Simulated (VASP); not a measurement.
# As in VASP: notebook

As is run at these levels: PBEsol, PBE; tasks: single point.

All numbers are computed with VASP 6.6.1; they aren't measurements. Logs are shortened: lines on timing, memory, paths and dates and some standing lists are left out, and cuts for length are marked.

### Step 1. The cell of the first run

The cell holds a slab with vacuum, 4 atoms: a = 4.363 Å, b = 3.720 Å, c = 28.270 Å, α = 90.00°, β = 90.00°, γ = 90.00°.

### Step 2. Single point, PBEsol

File INCAR:

```
PREC     = Accurate       # precision mode
ENCUT    = 400            # plane-wave cutoff, eV
EDIFF    = 1E-6           # SCF threshold, eV
ISMEAR   = -1             # smearing method
SIGMA    = 0.02           # smearing width, eV
LREAL    = F              # projectors in reciprocal space
LASPH    = T              # aspherical terms in the spheres
NELM     = 120            # most SCF steps
ALGO     = Normal         # electronic algorithm
ISIF     = 2              # what is computed and relaxed
LWAVE    = F              # write WAVECAR
LCHARG   = F              # write CHGCAR
LDIPOL   = T            
IDIPOL   = 3            
DIPOL    = 0.5 0.5 0.336
GGA      = PS             # functional
NBANDS   = 38             # bands
GGA_COMPAT= F            
NELMDL   = -8
```

File KPOINTS:

```
regular mesh
0
Gamma
  6 6 1
```

File POSCAR:

```
As
1.0
    4.3631335478      0.0000000000      0.0000000000
    0.0000000000      3.7195582053      0.0000000000
    0.0000000000      0.0000000000     28.2703730404
As
4
Direct
    0.0582209920      0.0000000000      0.3785152192
    0.4417790080      0.5000000000      0.3785152192
    0.5582209920      0.5000000000      0.2935664676
    0.9417790080      0.0000000000      0.2935664676
```

Potentials or basis: VASP PAW PBE potentials, release 64 (As_d).

Launch:

```sh
$ cat potpaw_PBE.64/As_d/POTCAR > POTCAR
$ mpirun -np 1 vasp_std > vasp.out
```

OUTCAR:

```text
PREC = Accurate
   ENCUT = 400
   EDIFF = 1E-6
   ISMEAR = -1
   LREAL = F
   LASPH = T
   NELM = 120
   ISIF = 2
   GGA = PS
   NELMDL = -8

 ion  position               nearest neighbor table
   1  0.058  0.000  0.379-   4 2.45   2 2.50   2 2.50
   2  0.442  0.500  0.379-   3 2.45   1 2.50   1 2.50
   3  0.558  0.500  0.294-   2 2.45   4 2.50   4 2.50
   4  0.942  0.000  0.294-   1 2.45   3 2.50   3 2.50

  LATTYP: Found a simple orthorhombic cell.
 ALAT       =     3.7195582053
 B/A-ratio  =     1.1730246731
 C/A-ratio  =     7.6004652919

  Lattice vectors:

 A1 = (   0.0000000000,  -3.7195582053,   0.0000000000)
 A2 = (   4.3631335478,   0.0000000000,   0.0000000000)
 A3 = (   0.0000000000,   0.0000000000,  28.2703730404)

Analysis of symmetry for initial positions (statically):
=====================================================================
 Subroutine PRICEL returns:
 Original cell was already a primitive cell.

 Routine SETGRP: Setting up the symmetry group for a
 simple orthorhombic supercell.

 Subroutine GETGRP returns: Found  8 space group operations
 (whereof  2 operations were pure point group operations)
 out of a pool of  8 trial point group operations.

The static configuration has the point symmetry C_1h.
 The point group associated with its full space group is D_2h.

Analysis of symmetry for dynamics (positions and initial velocities):
=====================================================================
 Subroutine PRICEL returns:
 Original cell was already a primitive cell.

 Routine SETGRP: Setting up the symmetry group for a
 simple orthorhombic supercell.

 Subroutine GETGRP returns: Found  8 space group operations
 (whereof  2 operations were pure point group operations)
 out of a pool of  8 trial point group operations.

The dynamic configuration has the point symmetry C_1h.
 The point group associated with its full space group is D_2h.

 Subroutine INISYM returns: Found  8 space group operations
 (whereof  2 operations are pure point group operations),
 and found     1 'primitive' translations

----------------------------------------------------------------------------------------

                                     Primitive cell

  volume of cell :     458.7979

  direct lattice vectors                    reciprocal lattice vectors
     4.363133548  0.000000000  0.000000000     0.229193076  0.000000000  0.000000000
     0.000000000  3.719558205  0.000000000     0.000000000  0.268849133  0.000000000
     0.000000000  0.000000000 28.270373040     0.000000000  0.000000000  0.035372720

  length of vectors
     4.363133548  3.719558205 28.270373040     0.229193076  0.268849133  0.035372720

  position of ions in fractional coordinates (direct lattice)
     0.058220992  0.000000000  0.378515219
     0.441779008  0.500000000  0.378515219
     0.558220992  0.500000000  0.293566468
     0.941779008  0.000000000  0.293566468

  ion indices of the primitive-cell ions
   primitive index   ion index
                 1           1
                 2           2
                 3           3
                 4           4

----------------------------------------------------------------------------------------

 KPOINTS: regular mesh

Automatic generation of k-mesh.
 Grid dimensions read from file:
 generate k-points for:    6    6    1

 Generating k-lattice:

  Cartesian coordinates                     Fractional coordinates (reciprocal lattice)
     0.038198846  0.000000000  0.000000000     0.166666667  0.000000000  0.000000000
     0.000000000  0.044808189  0.000000000     0.000000000  0.166666667  0.000000000
     0.000000000  0.000000000  0.035372720     0.000000000  0.000000000  1.000000000

  Length of vectors
     0.038198846  0.044808189  0.035372720

  Shift w.r.t. Gamma in fractional coordinates (k-lattice)
     0.000000000  0.000000000  0.000000000

 Subroutine IBZKPT returns following result:
 ===========================================

 Found     16 irreducible k-points:

 Following reciprocal coordinates:
            Coordinates               Weight
  0.000000  0.000000  0.000000      1.000000
  0.166667  0.000000  0.000000      2.000000
  0.333333  0.000000  0.000000      2.000000
  0.500000  0.000000  0.000000      1.000000
  0.000000  0.166667  0.000000      2.000000
  0.166667  0.166667  0.000000      4.000000
[... 8 lines left out ...]
  0.333333  0.500000  0.000000      2.000000
  0.500000  0.500000  0.000000      1.000000
   k-points           NKPTS =     16   k-points in BZ     NKDIM =     16   number of bands    NBANDS=     38
   number of dos      NEDOS =    301   number of ions     NIONS =      4
   total plane-waves  NPLWV = 129024
   dimension x,y,z NGX =    28 NGY =   24 NGZ =  192
   dimension x,y,z NGXF=    56 NGYF=   48 NGZF=  384
   ions per type =               4
   NGX,Y,Z   is equivalent  to a cutoff of  10.67, 10.73, 11.29 a.u.
   NGXF,Y,Z  is equivalent  to a cutoff of  21.34, 21.45, 22.58 a.u.
 SYSTEM =  unknown system
   PREC   = accura    normal or accurate (medium, high low for compatibility)
   ISTART =      0    job   : 0-new  1-cont  2-samecut
   ICHARG =      2    charge: 1-file 2-atom 10-const
   ISPIN  =      1    spin polarized calculation?
   LNONCOLLINEAR =      F non collinear calculations
   LSORBIT =      F    spin-orbit coupling
   LASPH  =      T    aspherical Exc in radial PAW
   ENCUT  =  400.0 eV  29.40 Ry    5.42 a.u.   7.12  6.07 46.10*2*pi/ulx,y,z
   NELM   =    120;   NELMIN=  2; NELMDL= -8     # of ELM steps
   EDIFF  = 0.1E-05   stopping-criterion for ELM
   LREAL  =      F    real-space projection
   EDIFFG = 0.1E-04   stopping-criterion for IOM
   NSW    =      0    number of steps for IOM
   IBRION =     -1    ionic relax: 0-MD 1-quasi-New 2-CG
   NFREE  =      0    steps in history (QN), initial steepest desc. (CG)
   ISIF   =      2    stress and relaxation
   ISYM   =      2    0-nonsym 1-usesym 2-fastsym
   POTIM  = 0.5000    time-step for ionic-motion
   TEBEG  =    0.0;   TEEND  =   0.0 temperature during run
   PSTRESS=    0.0 pullay stress
   NELECT =      60.0000    total number of electrons
   NUPDOWN=      -1.0000    fix difference up-down
   EMIN   =  10.00;   EMAX   =-10.00  energy-range for DOS
   EFERMI =   0.00;   METHOD = LEGACY
   ISMEAR =    -1;   SIGMA  =   0.02  broadening in eV -4-tet -1-fermi 0-gaus
   EFERMI_NEDOS =   21; number of points for ismear=-14 and -15
   IALGO  =     38    algorithm
   IMIX   =      4    mixing-type and parameters
     AMIX     =   0.40;   BMIX     =  1.00
     AMIX_MAG =   1.60;   BMIX_MAG =  1.00
  volume/ion in A,a.u.               =     114.70       774.03
  Fermi-wavevector in a.u.,A,eV,Ry     =   0.830969  1.570304  9.394950  0.690509
  Thomas-Fermi vector in A             =   1.943776
   LORBIT       =      0    0 simple, 1 ext, 2 COOP (PROOUT), +10 PAW based schemes
   GGA     = PS    functional components
   LHFCALC =     F    Hartree Fock is set to
   AEXX    =    0.0000 exact exchange contribution
   IVDW    =     0    specifies the selected vdW correction
   LEPSILON=     F    determine dielectric tensor
   LRPA    =     F    only Hartree local field effects (RPA)
 non-spin polarized calculation
  energy-cutoff  :      400.00
  volume of cell :      458.80
 maximum number of plane-waves:      8394
   NGX = 15   NGY = 13   NGZ = 93

 dipolmoment           0.000000      0.000000     -0.000003 electrons x Angstroem

 number of electron      59.9999954 magnetization

 dipolmoment           0.000000      0.000000      0.000001 electrons x Angstroem

 Free energy of the ion-electron system (eV)
  ---------------------------------------------------
  ext. energy  EPLUGINS =         0.00000000
  ---------------------------------------------------
  free energy    TOTEN  =       -20.04880997 eV

  energy without entropy =      -20.04880731  energy(sigma->0) =      -20.04880864

 E-fermi :  -2.6218     XC(G=0):  -2.4516

 val. band max:       -2.8171286465   @ k =   0.3333   0.0000   0.0000
 cond. band min:      -2.4404055766   @ k =   0.0000   0.0000   0.0000
 fundamental gap:      0.3767230699
 Fermi energy:        -2.6218347684

 k-point     1 :       0.0000    0.0000    0.0000
  band No.  band energies     occupation
      1     -38.7080      2.00000
      2     -38.7049      2.00000
      3     -38.6889      2.00000
      4     -38.6631      2.00000
      5     -38.6560      2.00000
      6     -38.6245      2.00000
[... 30 lines left out ...]
     37       1.5347      0.00000
     38       2.0205      0.00000

 k-point     2 :       0.1667    0.0000    0.0000
  band No.  band energies     occupation
      1     -38.7061      2.00000
      2     -38.7031      2.00000
      3     -38.6866      2.00000
      4     -38.6637      2.00000
      5     -38.6554      2.00000
      6     -38.6324      2.00000
[... 30 lines left out ...]
     37       1.7222      0.00000
     38       1.7529      0.00000

 k-point     3 :       0.3333    0.0000    0.0000
  band No.  band energies     occupation
      1     -38.7018      2.00000
      2     -38.6997      2.00000
      3     -38.6803      2.00000
      4     -38.6661      2.00000
      5     -38.6536      2.00000
      6     -38.6427      2.00000
[... 30 lines left out ...]
     37       1.8820      0.00000
     38       2.2779      0.00000

 k-point     4 :       0.5000    0.0000    0.0000
  band No.  band energies     occupation
      1     -38.6988      2.00000
      2     -38.6987      2.00000
      3     -38.6722      2.00000
      4     -38.6722      2.00000
      5     -38.6500      2.00000
      6     -38.6500      2.00000
[... 30 lines left out ...]
     37       2.9168      0.00000
     38       2.9168      0.00000
[... 375 lines left out ...]
      4     -38.6535      2.00000
      5     -38.6395      2.00000
      6     -38.6395      2.00000
[... 30 lines left out ...]
     37       3.1025      0.00000
     38       3.1025      0.00000

 k-point    15 :       0.3333    0.5000    0.0000
  band No.  band energies     occupation
      1     -38.6887      2.00000
      2     -38.6887      2.00000
      3     -38.6586      2.00000
      4     -38.6586      2.00000
      5     -38.6368      2.00000
      6     -38.6368      2.00000
[... 30 lines left out ...]
     37       2.7724      0.00000
     38       2.7724      0.00000

 k-point    16 :       0.5000    0.5000    0.0000
  band No.  band energies     occupation
      1     -38.6892      2.00000
      2     -38.6892      2.00000
      3     -38.6607      2.00000
      4     -38.6607      2.00000
      5     -38.6355      2.00000
      6     -38.6355      2.00000
[... 30 lines left out ...]
     37       3.8152      0.00000
     38       3.8152      0.00000

------------------------ aborting loop because EDIFF is reached ----------------------------------------

 vacuum level on the upper side and lower side of the slab       (xc-potential included)        -0.007        -0.007

  FORCE on cell =-STRESS in cart. coord.  units (eV):
  Direction    XX          YY          ZZ          XY          YZ          ZX
  --------------------------------------------------------------------------------------
  -------------------------------------------------------------------------------------
  Total       -0.0903053     -0.1191715     -0.1083201     -0.0000000      0.0000000      0.0000000
  in kB       -0.3153570     -0.4161612     -0.3782670     -0.0000000      0.0000000      0.0000000
  external PRESSURE =      -0.3699284 kB  Pullay stress =       0.0000000 kB

 VOLUME and BASIS-vectors are now :
 -----------------------------------------------------------------------------
  energy-cutoff  :      400.00
  volume of cell :      458.80
      direct lattice vectors                 reciprocal lattice vectors
     4.363133548  0.000000000  0.000000000     0.229193076  0.000000000  0.000000000
     0.000000000  3.719558205  0.000000000     0.000000000  0.268849133  0.000000000
     0.000000000  0.000000000 28.270373040     0.000000000  0.000000000  0.035372720

 POSITION                                       TOTAL-FORCE (eV/Angst)
 -----------------------------------------------------------------------------------
      0.25403      0.00000     10.70077        -0.005096      0.000000      0.009193
      1.92754      1.85978     10.70077         0.005096     -0.000000      0.009193
      2.43559      1.85978      8.29923        -0.005096      0.000000     -0.009193
      4.10911      0.00000      8.29923         0.005096      0.000000     -0.009193
 -----------------------------------------------------------------------------------
    total drift:                               -0.000000      0.000000      0.000275

  FREE ENERGIE OF THE ION-ELECTRON SYSTEM (eV)
  ---------------------------------------------------
  free  energy   TOTEN  =       -20.0488099681 eV

  energy  without entropy=      -20.0488073083  energy(sigma->0) =      -20.04880864

 vacuum level on the upper side and lower side of the slab         1.424         1.423
```

It took 1.9 min on 1 thread of AMD EPYC 9R45 (Zen 5), shared host; peak memory 0.39 GiB.

What came out:

| Property | Result |
| --- | --- |
| Free energy | -20.0488 eV |
| Largest force | 0.011 eV/Å |

Forces on the atoms (eV/Å):
```
As  -0.005  0.000  0.009
As   0.005  0.000  0.009
As  -0.005  0.000 -0.009
As   0.005  0.000 -0.009
```

Levels at points of the mesh, in eV from the Fermi level:
| k point | band 28 | band 29 | band 30 | band 31 | band 32 | band 33 |
| --- | --- | --- | --- | --- | --- | --- |
| (0.00, 0.00, 0.00) | -2.26 | -1.88 | -0.39 | 0.18 | 1.54 | 2.26 |
| (0.50, 0.00, 0.00) | -2.34 | -1.06 | -1.06 | 1.11 | 1.11 | 1.99 |
| (0.00, 0.50, 0.00) | -2.55 | -2.29 | -2.29 | 0.84 | 0.84 | 1.05 |
| (0.50, 0.50, 0.00) | -4.57 | -2.15 | -2.15 | 2.27 | 2.27 | 4.72 |

Caveat: the PAW data sets were made with another functional, which shifts forces and pressure a little.

### Step 3. Single point, PBE

This run uses another cell than the first one.

File INCAR:

```
SYSTEM = As
PREC = Accurate ; ENCUT = 400
EDIFF = 1E-6 ; ISMEAR = -1
SIGMA = 0.02 ; LREAL = .False.
LASPH = .True. ; NELM = 120
ALGO = Normal ; ISIF = 2
LWAVE = .False. ; LCHARG = .False.
LDIPOL = .True. ; IDIPOL = 3
DIPOL = 0.5 0.5 0.336 ; GGA = PE
NBANDS = 38 ; GGA_COMPAT = .False.
NELMDL = -8
```

File KPOINTS:

```
Automatic mesh
0
Gamma
  6 6 1
  0 0 0
```

File POSCAR:

```
As
1.0
    4.7308601341      0.0000000000      0.0000000000
    0.0000000000      3.6920967852      0.0000000000
    0.0000000000      0.0000000000     28.2703730404
As
4
Direct
    0.0707555533      0.0000000000      0.3784627769
    0.4292444467      0.5000000000      0.3784627769
    0.5707555533      0.5000000000      0.2936189099
    0.9292444467      0.0000000000      0.2936189099
```

Potentials or basis: VASP PAW PBE potentials, release 64 (As_d).

Launch:

```sh
$ cat potpaw_PBE.64/As_d/POTCAR > POTCAR
$ mpirun -np 1 vasp_std > vasp.out
```

Run time: 4.5 min. Hardware: 1 thread of AMD EPYC 7R13 (Zen 3), shared host; peak memory 0.41 GiB.

Results (log left out):

| Quantity | Value |
| --- | --- |
| Free energy | -18.5646 eV |
| Largest force | 0.017 eV/Å |
| Band gap on the k mesh | 0.85 eV (least direct gap 0.89 eV) |

Forces on the atoms (eV/Å):
```
As  -0.012  0.000  0.013
As   0.012  0.000  0.013
As  -0.012  0.000 -0.013
As   0.012  0.000 -0.013
```

Levels at points of the mesh, in eV from the valence-band top:
```
           k point  band 28  band 29  band 30  band 31  band 32  band 33
(0.00, 0.00, 0.00)    -1.50    -1.12    -0.05     0.85     2.12     2.54
(0.50, 0.00, 0.00)    -1.73    -0.68    -0.68     1.51     1.51     3.00
(0.00, 0.50, 0.00)    -2.22    -1.75    -1.75     1.25     1.25     1.86
(0.50, 0.50, 0.00)    -3.83    -1.32    -1.32     2.61     2.61     4.31
```
